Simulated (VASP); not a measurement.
# SiC (F-43m) in VASP: single point with PBE

Aim: the single point of SiC with PBE.

All numbers are computed with VASP 6.6.1; they aren't measurements. Logs are shortened: lines on timing, memory, paths and dates and some standing lists are left out, and cuts for length are marked.

**1. The cell of the first run**

The structure is cubic, space group F-43m (No. 216). Conventional cell: a = 4.380 Å, b = 4.380 Å, c = 4.380 Å, α = 90.00°, β = 90.00°, γ = 90.00°. Si (site symmetry -43m) has 4 C at 1.90 Å within 2.5 Å. C (site symmetry -43m) has 4 Si at 1.90 Å within 2.5 Å.

**2. Single point, PBE**

INCAR

```
SYSTEM = SiC
  PREC = Accurate
  ENCUT = 600
  EDIFF = 1E-6
  ISMEAR = -1
  SIGMA = 0.01
  LREAL = Auto
  LASPH = .TRUE.
  NELM = 120
  ALGO = Normal
  ISIF = 2
  LWAVE = .FALSE.
  LCHARG = .TRUE.
  GGA = PE
  LELF = .TRUE.
  LVHAR = .TRUE.
  NBANDS = 86
  GGA_COMPAT = .FALSE.
```

KPOINTS

```
Automatic mesh
0
G
  1 1 1
  0 0 0
```

POSCAR

```
SiC
1.0
   -4.3797050000      4.3797050000     -4.3797050000
    4.3797050000      4.3797050000      4.3797050000
    4.3797050000     -4.3797050000     -4.3797050000
Si C
16 16
Direct
    0.0000000000      0.0000000000      0.7500000000
    0.0000000000      0.2500000000      0.5000000000
    0.0000000000      0.5000000000      0.2500000000
    0.0000000000      0.7500000000      0.0000000000
    0.2500000000      0.0000000000      0.5000000000
    0.2500000000      0.2500000000      0.2500000000
    0.2500000000      0.5000000000      0.0000000000
    0.2500000000      0.7500000000      0.7500000000
    0.5000000000      0.0000000000      0.2500000000
    0.5000000000      0.2500000000      0.0000000000
    0.5000000000      0.5000000000      0.7500000000
    0.5000000000      0.7500000000      0.5000000000
    0.7500000000      0.0000000000      0.0000000000
    0.7500000000      0.2500000000      0.7500000000
    0.7500000000      0.5000000000      0.5000000000
    0.7500000000      0.7500000000      0.2500000000
    0.0000000000      0.0000000000      0.0000000000
    0.0000000000      0.2500000000      0.7500000000
    0.0000000000      0.5000000000      0.5000000000
    0.0000000000      0.7500000000      0.2500000000
    0.2500000000      0.0000000000      0.7500000000
    0.2500000000      0.2500000000      0.5000000000
    0.2500000000      0.5000000000      0.2500000000
    0.2500000000      0.7500000000      0.0000000000
    0.5000000000      0.0000000000      0.5000000000
    0.5000000000      0.2500000000      0.2500000000
    0.5000000000      0.5000000000      0.0000000000
    0.5000000000      0.7500000000      0.7500000000
    0.7500000000      0.0000000000      0.2500000000
    0.7500000000      0.2500000000      0.0000000000
    0.7500000000      0.5000000000      0.7500000000
    0.7500000000      0.7500000000      0.5000000000
```

Potentials or basis: VASP PAW PBE potentials, release 64 (Si, C).

Command:

```bash
$ cat potpaw_PBE.64/Si/POTCAR potpaw_PBE.64/C/POTCAR > POTCAR
$ mpirun -np 1 vasp_gam > vasp.out
```

OUTCAR:

```text
SYSTEM = SiC
   PREC = Accurate
   ENCUT = 600
   EDIFF = 1E-6
   ISMEAR = -1
   LREAL = Auto
   LASPH = .TRUE.
   NELM = 120
   ISIF = 2
   GGA = PE

 ion  position               nearest neighbor table
   1  0.000  0.000  0.750-  17 1.90  18 1.90  21 1.90  32 1.90   7 3.10  10 3.10  15 3.10  12 3.10
                            14 3.10   5 3.10   6 3.10   2 3.10   8 3.10  16 3.10   4 3.10  13 3.10
   2  0.000  0.250  0.500-  18 1.90  19 1.90  22 1.90  29 1.90   8 3.10  11 3.10  16 3.10   9 3.10
                            15 3.10   5 3.10   6 3.10   7 3.10   1 3.10  13 3.10   3 3.10  14 3.10
   3  0.000  0.500  0.250-  19 1.90  20 1.90  23 1.90  30 1.90   5 3.10  12 3.10  13 3.10  10 3.10
                            16 3.10   2 3.10   6 3.10   7 3.10   8 3.10  14 3.10   4 3.10  15 3.10
   4  0.000  0.750  0.000-  17 1.90  20 1.90  24 1.90  31 1.90   6 3.10   9 3.10  14 3.10  11 3.10
                            16 3.10   5 3.10   1 3.10   7 3.10   8 3.10  15 3.10   3 3.10  13 3.10
   5  0.250  0.000  0.500-  20 1.90  21 1.90  22 1.90  25 1.90  11 3.10  14 3.10   3 3.10  16 3.10
                             2 3.10   6 3.10   8 3.10   9 3.10  10 3.10   4 3.10   1 3.10  12 3.10
   6  0.250  0.250  0.250-  17 1.90  22 1.90  23 1.90  26 1.90  12 3.10  15 3.10   4 3.10  13 3.10
                             3 3.10   5 3.10   7 3.10   9 3.10  10 3.10   1 3.10  11 3.10   2 3.10
   7  0.250  0.500  0.000-  18 1.90  23 1.90  24 1.90  27 1.90   9 3.10  16 3.10   1 3.10  14 3.10
                             4 3.10   6 3.10   8 3.10   3 3.10  10 3.10   2 3.10  11 3.10  12 3.10
   8  0.250  0.750  0.750-  19 1.90  21 1.90  24 1.90  28 1.90  10 3.10  13 3.10   2 3.10  15 3.10
                             4 3.10   5 3.10   7 3.10   9 3.10   1 3.10   3 3.10  11 3.10  12 3.10
   9  0.500  0.000  0.250-  24 1.90  25 1.90  26 1.90  29 1.90   2 3.10  15 3.10   7 3.10   4 3.10
                            16 3.10   6 3.10  10 3.10  12 3.10  13 3.10   8 3.10  14 3.10   5 3.10
  10  0.500  0.250  0.000-  21 1.90  26 1.90  27 1.90  30 1.90   3 3.10  16 3.10   8 3.10   1 3.10
                             6 3.10   7 3.10   9 3.10  11 3.10  13 3.10   5 3.10  14 3.10  15 3.10
  11  0.500  0.500  0.750-  22 1.90  27 1.90  28 1.90  31 1.90   4 3.10  13 3.10   5 3.10   2 3.10
                            16 3.10   8 3.10  10 3.10  12 3.10   7 3.10   6 3.10  14 3.10  15 3.10
  12  0.500  0.750  0.500-  23 1.90  25 1.90  28 1.90  32 1.90   1 3.10  14 3.10   6 3.10   3 3.10
                            16 3.10   8 3.10   9 3.10  11 3.10  13 3.10   7 3.10   5 3.10  15 3.10
  13  0.750  0.000  0.000-  17 1.90  28 1.90  29 1.90  30 1.90   3 3.10   6 3.10  11 3.10   8 3.10
                            16 3.10   1 3.10   4 3.10   2 3.10   9 3.10  12 3.10  10 3.10  14 3.10
  14  0.750  0.250  0.750-  18 1.90  25 1.90  30 1.90  31 1.90   4 3.10   7 3.10  12 3.10   5 3.10
                            15 3.10   3 3.10   1 3.10   2 3.10  10 3.10   9 3.10  11 3.10  13 3.10
  15  0.750  0.500  0.500-  19 1.90  26 1.90  31 1.90  32 1.90   1 3.10   8 3.10   9 3.10   6 3.10
                            16 3.10   3 3.10   4 3.10   2 3.10  11 3.10  10 3.10  12 3.10  14 3.10
  16  0.750  0.750  0.250-  20 1.90  27 1.90  29 1.90  32 1.90   2 3.10   5 3.10  10 3.10   7 3.10
                            15 3.10   3 3.10   4 3.10   1 3.10   9 3.10  11 3.10  12 3.10  13 3.10
  17  0.000  0.000  0.000-   1 1.90   4 1.90   6 1.90  13 1.90
  18  0.000  0.250  0.750-   1 1.90   2 1.90   7 1.90  14 1.90
  19  0.000  0.500  0.500-   2 1.90   3 1.90   8 1.90  15 1.90
  20  0.000  0.750  0.250-   3 1.90   4 1.90   5 1.90  16 1.90
  21  0.250  0.000  0.750-   1 1.90   5 1.90   8 1.90  10 1.90
  22  0.250  0.250  0.500-   2 1.90   5 1.90   6 1.90  11 1.90
[... 8 lines left out ...]
  31  0.750  0.500  0.750-   4 1.90  11 1.90  14 1.90  15 1.90
  32  0.750  0.750  0.500-   1 1.90  12 1.90  15 1.90  16 1.90

  LATTYP: Found a body centered cubic cell.
 ALAT       =     8.7594100000

  Lattice vectors:

 A1 = (  -4.3797050000,   4.3797050000,  -4.3797050000)
 A2 = (   4.3797050000,   4.3797050000,   4.3797050000)
 A3 = (   4.3797050000,  -4.3797050000,  -4.3797050000)

Analysis of symmetry for initial positions (statically):
=====================================================================
 Subroutine PRICEL returns following result:

  LATTYP: Found a face centered cubic cell.
 ALAT       =     4.3797050000

  Lattice vectors:

 A1 = (   2.1898525000,   0.0000000000,   2.1898525000)
 A2 = (   0.0000000000,  -2.1898525000,   2.1898525000)
 A3 = (   2.1898525000,  -2.1898525000,   0.0000000000)

  16 primitive cells build up your supercell.

 Routine SETGRP: Setting up the symmetry group for a
 body centered cubic supercell.

 Subroutine GETGRP returns: Found 24 space group operations
 (whereof 24 operations were pure point group operations)
 out of a pool of 48 trial point group operations.

The static configuration has the point symmetry T_d .

Analysis of symmetry for dynamics (positions and initial velocities):
=====================================================================
 Subroutine PRICEL returns following result:

  LATTYP: Found a face centered cubic cell.
 ALAT       =     4.3797050000

  Lattice vectors:

 A1 = (   2.1898525000,   0.0000000000,   2.1898525000)
 A2 = (   0.0000000000,  -2.1898525000,   2.1898525000)
 A3 = (   2.1898525000,  -2.1898525000,   0.0000000000)

  16 primitive cells build up your supercell.

 Routine SETGRP: Setting up the symmetry group for a
 body centered cubic supercell.

 Subroutine GETGRP returns: Found 24 space group operations
 (whereof 24 operations were pure point group operations)
 out of a pool of 48 trial point group operations.

The dynamic configuration has the point symmetry T_d .

 Subroutine INISYM returns: Found 24 space group operations
 (whereof 24 operations are pure point group operations),
 and found    16 'primitive' translations

----------------------------------------------------------------------------------------

                                     Primitive cell

  volume of cell :      21.0027

  direct lattice vectors                    reciprocal lattice vectors
     2.189852500  0.000000000  2.189852500     0.228325880  0.228325880  0.228325880
     0.000000000 -2.189852500  2.189852500    -0.228325880 -0.228325880  0.228325880
     2.189852500 -2.189852500  0.000000000     0.228325880 -0.228325880 -0.228325880

  length of vectors
     3.096919105  3.096919105  3.096919105     0.395472026  0.395472026  0.395472026

  position of ions in fractional coordinates (direct lattice)
     0.250000000  0.250000000  0.250000000
     0.000000000  0.000000000  0.000000000

  ion indices of the primitive-cell ions
   primitive index   ion index
                 1           1
                 2          17

----------------------------------------------------------------------------------------

 KPOINTS: Automatic mesh

Automatic generation of k-mesh.
 Grid dimensions read from file:
 generate k-points for:    1    1    1

 Generating k-lattice:

  Cartesian coordinates                     Fractional coordinates (reciprocal lattice)
     0.000000000  0.114162940 -0.114162940     1.000000000  0.000000000  0.000000000
     0.114162940  0.114162940  0.000000000     0.000000000  1.000000000  0.000000000
     0.114162940  0.000000000 -0.114162940     0.000000000  0.000000000  1.000000000

  Length of vectors
     0.161450778  0.161450778  0.161450778

  Shift w.r.t. Gamma in fractional coordinates (k-lattice)
     0.000000000  0.000000000  0.000000000

 Subroutine IBZKPT returns following result:
 ===========================================

 Found      1 irreducible k-points:

 Following reciprocal coordinates:
            Coordinates               Weight
  0.000000  0.000000  0.000000      1.000000
   k-points           NKPTS =      1   k-points in BZ     NKDIM =      1   number of bands    NBANDS=     86
   number of dos      NEDOS =    301   number of ions     NIONS =     32
   total plane-waves  NPLWV = 262144
   dimension x,y,z NGX =    64 NGY =   64 NGZ =   64
   dimension x,y,z NGXF=   128 NGYF=  128 NGZF=  128
   ions per type =              16  16
   NGX,Y,Z   is equivalent  to a cutoff of  14.03, 14.03, 14.03 a.u.
   NGXF,Y,Z  is equivalent  to a cutoff of  28.05, 28.05, 28.05 a.u.
 SYSTEM =  SiC
   PREC   = accura    normal or accurate (medium, high low for compatibility)
   ISTART =      0    job   : 0-new  1-cont  2-samecut
   ICHARG =      2    charge: 1-file 2-atom 10-const
   ISPIN  =      1    spin polarized calculation?
   LNONCOLLINEAR =      F non collinear calculations
   LSORBIT =      F    spin-orbit coupling
   LASPH  =      T    aspherical Exc in radial PAW
   ENCUT  =  600.0 eV  44.10 Ry    6.64 a.u.  15.15 15.15 15.15*2*pi/ulx,y,z
   NELM   =    120;   NELMIN=  2; NELMDL= -5     # of ELM steps
   EDIFF  = 0.1E-05   stopping-criterion for ELM
   LREAL  =      T    real-space projection
   EDIFFG = 0.1E-04   stopping-criterion for IOM
   NSW    =      0    number of steps for IOM
   IBRION =     -1    ionic relax: 0-MD 1-quasi-New 2-CG
   NFREE  =      0    steps in history (QN), initial steepest desc. (CG)
   ISIF   =      2    stress and relaxation
   ISYM   =      2    0-nonsym 1-usesym 2-fastsym
   POTIM  = 0.5000    time-step for ionic-motion
   TEBEG  =    0.0;   TEEND  =   0.0 temperature during run
   PSTRESS=    0.0 pullay stress
   NELECT =     128.0000    total number of electrons
   NUPDOWN=      -1.0000    fix difference up-down
   EMIN   =  10.00;   EMAX   =-10.00  energy-range for DOS
   EFERMI =   0.00;   METHOD = LEGACY
   ISMEAR =    -1;   SIGMA  =   0.01  broadening in eV -4-tet -1-fermi 0-gaus
   EFERMI_NEDOS =   21; number of points for ismear=-14 and -15
   IALGO  =     38    algorithm
   IMIX   =      4    mixing-type and parameters
     AMIX     =   0.40;   BMIX     =  1.00
     AMIX_MAG =   1.60;   BMIX_MAG =  1.00
  volume/ion in A,a.u.               =      10.50        70.87
  Fermi-wavevector in a.u.,A,eV,Ry     =   1.186716  2.242567 19.161000  1.408294
  Thomas-Fermi vector in A             =   2.322882
   LORBIT       =      0    0 simple, 1 ext, 2 COOP (PROOUT), +10 PAW based schemes
   GGA     = PE    functional components
   LHFCALC =     F    Hartree Fock is set to
   AEXX    =    0.0000 exact exchange contribution
   IVDW    =     0    specifies the selected vdW correction
   LEPSILON=     F    determine dielectric tensor
   LRPA    =     F    only Hartree local field effects (RPA)
 non-spin polarized calculation
  energy-cutoff  :      600.00
  volume of cell :      336.04
 maximum number of plane-waves:      5649
 NGX is ok and might be reduce to    64

 number of electron     128.0000003 magnetization

 Free energy of the ion-electron system (eV)
  ---------------------------------------------------
  ext. energy  EPLUGINS =         0.00000000
  ---------------------------------------------------
  free energy    TOTEN  =      -237.00104066 eV

  energy without entropy =     -237.00104066  energy(sigma->0) =     -237.00104066

 E-fermi :   8.3058     XC(G=0): -11.2620

 val. band max:        8.0394325837   @ k =   0.0000   0.0000   0.0000
 cond. band min:       9.3365777345   @ k =   0.0000   0.0000   0.0000
 fundamental gap:      1.2971451508
 Fermi energy:         8.3057694578

 k-point     1 :       0.0000    0.0000    0.0000
  band No.  band energies     occupation
      1      -7.2902      2.00000
      2      -4.2941      2.00000
      3      -4.2941      2.00000
      4      -4.2941      2.00000
      5      -4.2941      2.00000
      6      -4.2941      2.00000
[... 68 lines left out ...]
     75      13.4487      0.00000
     76      13.4487      0.00000
 [bands above 76 left out]

------------------------ aborting loop because EDIFF is reached ----------------------------------------

  FORCE on cell =-STRESS in cart. coord.  units (eV):
  Direction    XX          YY          ZZ          XY          YZ          ZX
  --------------------------------------------------------------------------------------
  -------------------------------------------------------------------------------------
  Total        2.7815282      2.7815282      2.7815282     -0.0000000      0.0000000      0.0000000
  in kB       13.2617085     13.2617085     13.2617085     -0.0000000      0.0000000      0.0000000
  external PRESSURE =      13.2617085 kB  Pullay stress =       0.0000000 kB

 VOLUME and BASIS-vectors are now :
 -----------------------------------------------------------------------------
  energy-cutoff  :      600.00
  volume of cell :      336.04
      direct lattice vectors                 reciprocal lattice vectors
    -4.379705000  4.379705000 -4.379705000     0.000000000  0.114162940 -0.114162940
     4.379705000  4.379705000  4.379705000     0.114162940  0.114162940  0.000000000
     4.379705000 -4.379705000 -4.379705000     0.114162940  0.000000000 -0.114162940

 POSITION                                       TOTAL-FORCE (eV/Angst)
 -----------------------------------------------------------------------------------
      3.28478     -3.28478     -3.28478         0.000000      0.000000      0.000000
      3.28478     -1.09493     -1.09493         0.000000      0.000000      0.000000
      3.28478      1.09493      1.09493         0.000000     -0.000000      0.000000
      3.28478      3.28478      3.28478         0.000000      0.000000      0.000000
      1.09493     -1.09493     -3.28478         0.000000      0.000000      0.000000
      1.09493      1.09493     -1.09493         0.000000     -0.000000      0.000000
[... 24 lines left out ...]
      2.18985      2.18985     -4.37970        -0.000000      0.000000     -0.000000
      2.18985      4.37970     -2.18985        -0.000000      0.000000     -0.000000
 -----------------------------------------------------------------------------------
    total drift:                               -0.000002     -0.000002      0.000002

  FREE ENERGIE OF THE ION-ELECTRON SYSTEM (eV)
  ---------------------------------------------------
  free  energy   TOTEN  =      -237.0010406575 eV

  energy  without entropy=     -237.0010406575  energy(sigma->0) =     -237.00104066
```

Run time: 68 s. Hardware: 1 thread of Intel Xeon 8481C, shared host; peak memory 0.51 GiB.

What came out:

```yaml
Free_energy: -237.0010 eV
Pressure: 1.3 GPa
Band_gap_on_the_k_mesh: 1.30 eV
```

Caveat: the k points lie up to 1.01 Å⁻¹ apart, too coarse for converged energies, forces and pressures; an odd mesh through Γ misses points on the zone boundary, where band edges can lie.
